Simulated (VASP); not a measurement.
Here is a VASP 6.6.1 calculation.

The input INCAR:

```
ALGO = Normal
EDIFF = 1E-7
ENCUT = 520
GGA = PE
ISIF = 2
ISMEAR = 0
LASPH = T
LCHARG = F
LDAU = T
LDAUJ = 0 0
LDAUL = 2 -1
LDAUPRINT = 1
LDAUTYPE = 2
LDAUU = 4 0
LMAXMIX = 4
LREAL = F
LWAVE = F
NBANDS = 60
NELM = 150
PREC = Accurate
SIGMA = 0.02
```

The input KPOINTS:

```
k-points
0
Gamma
  6 6 4
```

File POSCAR:

```
TiO2
1.0
    3.7034606659      0.0000000000      0.0000000000
    0.0000000000      3.7034606659      0.0000000000
    0.0000000000      0.0000000000     10.2011403878
Ti O
4 8
Direct
    0.0000000000      0.0000000000      0.0000000000
    0.0000000000      0.5000000000      0.2500000000
    0.5000000000      0.5000000000      0.5000000000
    0.5000000000      0.0000000000      0.7500000000
    0.0000000000      0.5000000000      0.4504762134
    0.0000000000      0.0000000000      0.2004762134
    0.0000000000      0.5000000000      0.0495237866
    0.5000000000      0.5000000000      0.2995237866
    0.5000000000      0.0000000000      0.9504762134
    0.5000000000      0.5000000000      0.7004762134
    0.5000000000      0.0000000000      0.5495237866
    0.0000000000      0.0000000000      0.7995237866
```

Potentials or basis: VASP PAW PBE potentials, release 64 (Ti_sv, O).

Launch:

```console
$ cat potpaw_PBE.64/Ti_sv/POTCAR potpaw_PBE.64/O/POTCAR > POTCAR
$ mpirun -np 1 vasp_std > vasp.out
```

(1) Predict the pressure.

(2) Estimate the largest force.

(3) Predict the band gap on the k mesh.

Results:

(1) 10.4 GPa.

(2) 0.080 eV/Å.

(3) 2.97 eV.

Caveat: the cell differs from its parent crystal (biaxial strain in the a-b plane: -3.0 %, then relaxed in part); the stress differs along the axes, from 3 to 14 GPa.

The PBE+U single point behind this (12 atoms in its input) took 3.1 min (wall time) on one MPI rank of AMD EPYC 9R45 (Zen 5). The host was shared, so the time is rough.
